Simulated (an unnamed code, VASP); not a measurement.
# HfSi: VASP beside the unnamed code

INCAR

```
SYSTEM = HfSi
PREC = Accurate ; ENCUT = 520
EDIFF = 1E-7 ; ISMEAR = -1
SIGMA = 0.1 ; LREAL = .False.
LASPH = .True. ; NELM = 100
ALGO = Normal ; ISIF = 2
LWAVE = .False. ; LCHARG = .False.
GGA = PE ; NBANDS = 22
```

KPOINTS

```
regular mesh
0
Gamma
  9 9 5
  0 0 0
```

File POSCAR:

```
HfSi
1.0
    4.4217436102      0.0000000000      0.0000000000
   -2.2108718051      3.8293422954      0.0000000000
    0.0000000000      0.0000000000      5.1040436510
Hf Si
2 2
Direct
    0.3333333333      0.6666666667     -0.0619997789
    0.6666666667      0.3333333333      0.4380002211
    0.3333333333      0.6666666667      0.4379997789
    0.6666666667      0.3333333333      0.9379997789
```

Input for the unnamed code:

```yaml
crystal:
  lattice:
    - [4.4217436102, 0.0, 0.0]
    - [-2.2108718051, 3.8293422954, 0.0]
    - [0.0, 0.0, 5.104043651]
  atoms:
    - { symbol: Hf, position: [0.3333333333, 0.6666666667, -0.0619997789] }
    - { symbol: Hf, position: [0.6666666667, 0.3333333333, 0.4380002211] }
    - { symbol: Si, position: [0.3333333333, 0.6666666667, 0.4379997789] }
    - { symbol: Si, position: [0.6666666667, 0.3333333333, 0.9379997789] }
kpoints:
  mp_grid: { grid: [9, 9, 5] }
scf:
  occupations: { method: fermi_dirac, width: 0.1 }
hamiltonian:
  xc: pbe
  pseudopotentials: { kind: all_electron, lapw: { basis_error: 0.0005 } }
output:
  forces: true
  stress: true
  eigenvalues: true
  populations: true
```

Alike in both runs: task single point; functional PBE; k mesh 9 × 9 × 5; occupations fermi-dirac, width 0.1 eV; no spin polarisation.

|  | VASP | unnamed code |
| --- | --- | --- |
| version | VASP 6.6.1 | unnamed code |
| potentials or method | VASP PAW PBE potentials, release 64 (Hf_pv, Si), cutoff 520 eV | all-electron LAPW, scalar-relativistic |

VASP gave:

| Property | Result |
| --- | --- |
| pressure (GPa) | 11.1 |
| traceless stress, the component that is largest in VASP (GPa) | 0.14 |

Q: Estimate the unnamed code's values.

A: Pressure (GPa): 11.0; traceless stress, the component that is largest in VASP (GPa): 0.00.

The unnamed code ran all-electron here, and VASP with PAW potentials. The unnamed code's warnings: structure snapped to symmetry.

Spin-orbit coupling is off throughout.

How long it took:

- unnamed code: 31 s of wall time on 2 threads of an Arm Neoverse V2, started by `dft run input.yaml --threads 2 --pin off --max-ram 5120MiB --backend cpu --events-out ev --progress --plain --runs-dir out`.

Each time is that of a single run on a shared host, so it is rough. A time includes anything else that the run computed. The unnamed code was a development build. These times show the scale of the cost.
